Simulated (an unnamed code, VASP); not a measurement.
**Rb2NbSb2 in VASP and in the unnamed code**

```xyz
5
Lattice="-3.0935 3.0935 4.7186 3.0935 -3.0935 4.7186 3.0935 3.0935 -4.7186" Properties=species:S:1:pos:R:3 pbc="T T T"
Rb    0.0000    0.0000    6.1436
Rb    0.0000    0.0000    3.2936
Nb    0.0000    0.0000    0.0000
Sb    3.0935    0.0000    2.3593
Sb    0.0000    3.0935    2.3593
```

Alike in both runs: functional PBE; k mesh 10 × 10 × 10; occupations gaussian, width 0.1 eV; no spin polarisation.

The unnamed code relaxed the structure, and its values are those at the end. VASP's run is a single point on that final structure, the one shown.

```csv
,VASP,unnamed code
version,VASP 6.6.1,unnamed code
potentials or method,"VASP PAW PBE potentials, release 64 (Rb_sv, Nb_sv, Sb)","scalar-relativistic, plane waves, PAW"
plane-wave cutoff (eV),590,420
valence electrons in the cell,41,61
```

```tsv
	VASP	unnamed code	unnamed code less VASP
gap on the k mesh at the Fermi level (eV)	none	none	-
pressure (GPa)	0.0	0.0	-0.04
rms of the force components (eV/Å)	0.008	0.000	-0.0080
```

A gap of «none» marks a metal or a gap that the smearing closes. VASP's potentials hold 41 valence electrons a cell and the unnamed code's 61, so a difference there can come from the potentials and not from the codes.

Neither program's run includes spin-orbit coupling.

How long it took:

- unnamed code: 10 min of wall time on 1 thread of an Arm Neoverse V2, started by `dft run input.yaml --threads 1 --pin off --max-ram 2560MiB --backend cpu --events-out ev --progress --plain --runs-dir out`.

Each time is that of a single run on a host shared with other jobs, which can slow it. The unnamed code's time covers its whole relaxation, of 15 steps. The unnamed code was a development build. These times show the scale of the cost.
